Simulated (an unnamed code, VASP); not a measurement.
ZnS3 in VASP and in the unnamed code

```
Zn S
1.0
    -2.81848    2.81848    2.81848
     2.81848   -2.81848    2.81848
     2.81848    2.81848   -2.81848
Zn S
1 3
Cartesian
  0.0000 0.0000 0.0000
  2.8185 0.0000 0.0000
  0.0000 2.8185 0.0000
  0.0000 0.0000 2.8185
```

Alike in both runs: task relaxation of cell and atoms; functional PBE; k mesh 4 × 4 × 4; occupations gaussian, width 0.1 eV; no spin polarisation.

|  | VASP | unnamed code |
| --- | --- | --- |
| version | VASP 6.6.1 | unnamed code |
| potentials or method | VASP PAW PBE potentials, release 64 (Zn, S), cutoff 600 eV | scalar-relativistic, plane waves, PAW |
| valence electrons in the cell | 30 | 30 |

|  | VASP | unnamed code | unnamed code less VASP |
| --- | --- | --- | --- |
| gap on the k mesh at the Fermi level, each at its own relaxed structure (eV) | none | none | - |
| relaxed volume (Å³/atom) | 16.68 | 16.73 | +0.052 |
| relaxed cell length with the largest relative difference (Å) | 4.426 | 4.430 | +0.0046 |

A gap of «none» marks a metal or a gap that the smearing closes.

The k mesh is coarse, so the values compare programs but aren't converged. Noted on VASP's run: the volume moved by over 15 %.

Cost of the runs:

- unnamed code: 10 s of wall time on 1 thread of an Intel Xeon at 2.7 GHz, started by `dft run input.yaml --threads 1 --pin off --max-ram 2560MiB --backend cpu --events-out ev --progress --plain --runs-dir out`.

Each time is that of a single run on a host shared with other jobs, which can slow it. The unnamed code's time covers its whole relaxation, of 5 steps. The unnamed code was a development build.
